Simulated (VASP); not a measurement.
Wanted: the native input for a VASP 6.6.1 run.

```
Task                   : single point
Functional             : PBE
Potentials or basis    : VASP PAW PBE potentials, release 64 (F, H)
Cutoff                 : 520 eV
k mesh                 : 1 × 1 × 1
Occupations            : fermi-dirac, width 0.02 eV
Spin                   : no spin polarisation
Dipole correction      : no
Further INCAR settings : LREAL = Auto; ALGO = Normal; EDIFF = 1e-07; NBANDS = 46
```

The structure of HF lies in POSCAR:

```
HF
1.0
    6.4792240000      0.0000000000      0.0000000000
    0.0000000000      6.4792240000      0.0000000000
    0.0000000000      0.0000000000      6.4792240000
F H
8 8
Direct
    0.0445475566      0.4075898107      0.3114015212
    0.7330287598      0.6034666846      0.3934111507
    0.7282885275      1.0132620857      1.0023609132
    0.3578888074      0.7252214488      0.9886394982
    0.2268327281      0.8461648417      0.3255476308
    0.8672909293      0.8115142686      0.6833122796
    1.0770141473      0.2872408734      0.6776949594
    0.3164773107      0.9673007686      0.6683684432
    0.0718143962      0.3528283187      0.4485389571
    0.8523931476      0.5236795975      0.3439495781
    0.7637095622      0.9354676796      0.8824571946
    0.3441718213      0.8167157817      0.8724244898
    0.2957964369      0.8104582966      0.1944019642
    0.8059984019      0.7306051180      0.5719372504
    1.1541371925      0.1621345885      0.6937343084
    0.2942865747      0.9090443375      0.5284946611
```

These files were run (other wordings do the same):

INCAR

```
PREC = Accurate
ENCUT = 520
EDIFF = 1E-7
ISMEAR = -1
SIGMA = 0.02
LREAL = Auto
LASPH = True
NELM = 80
ALGO = Normal
ISIF = 2
LWAVE = False
LCHARG = False
GGA = PE
NBANDS = 46
```

KPOINTS

```
Automatic mesh
0
Gamma
  1 1 1
```

Potentials or basis: VASP PAW PBE potentials, release 64 (F, H).

Run with:

```bash
$ cat potpaw_PBE.64/F/POTCAR potpaw_PBE.64/H/POTCAR > POTCAR
$ mpirun -np 1 vasp_gam > vasp.out
```

It gave:

- Pressure: -0.2 GPa
- Largest force: 0.326 eV/Å

Caveat: the k points lie up to 0.97 Å⁻¹ apart, too coarse for converged energies, forces and pressures.

Wall time 46 s on 1 thread of Intel(R) Xeon(R) Platinum 8375C CPU @ 2.90GHz (Ice Lake), with other jobs on the host, peak memory 0.29 GiB.
